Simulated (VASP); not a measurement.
# WS2: single point with PBE

WS2:

```
W S
1.0
     1.59479    0.92075    6.16333
    -1.59479    0.92075    6.16333
     0.00000   -1.84151    6.16333
W S
1 2
Direct
  0.00000 0.00000 0.00000
  0.75030 0.75030 0.75030
  0.58100 0.58100 0.58100
```

This cell differs from its parent crystal: equal xx and yy strain of +1 %.

```json
{
 "Program": "VASP 6.6.1",
 "Task": "single point",
 "Functional": "PBE",
 "Potentials or basis": "VASP PAW PBE potentials, release 64 (W_sv, S)",
 "Cutoff": "520 eV",
 "k mesh": "13 × 13 × 13",
 "Occupations": "fermi-dirac, width 0.08 eV",
 "Spin": "no spin polarisation"
}
```

| Quantity | Value |
| --- | --- |
| Pressure | 1.3 GPa |
| Largest force | 0.583 eV/Å |
| Band gap on the k mesh | 1.06 eV (least direct gap 2.00 eV) |

Forces in eV/Å, atoms in the order of the input:
```
W    0.000  0.000 -0.583
S    0.000  0.000  0.275
S    0.000  0.000  0.308
```

Stress tensor (GPa, compression positive):
```
0.62 0.00 0.00
0.00 0.62 0.00
0.00 0.00 2.62
```

Levels at points of the mesh, in eV from the valence-band top:
```tsv
k point	band 10	band 11	band 12	band 13	band 14	band 15	band 16	band 17
(0.00, 0.00, 0.00)	-2.35	-2.35	-1.53	-1.12	2.09	2.09	2.43	2.43
```

It took 3.9 min on 1 thread of Intel(R) Xeon(R) 6975P-C (Granite Rapids), on a shared host, peak memory 0.48 GiB.

Caveat: the cell differs from its parent crystal (equal xx and yy strain of +1 %); spin-orbit coupling is left out, which moves the levels of the heavy elements. A k mesh can miss the band edges.
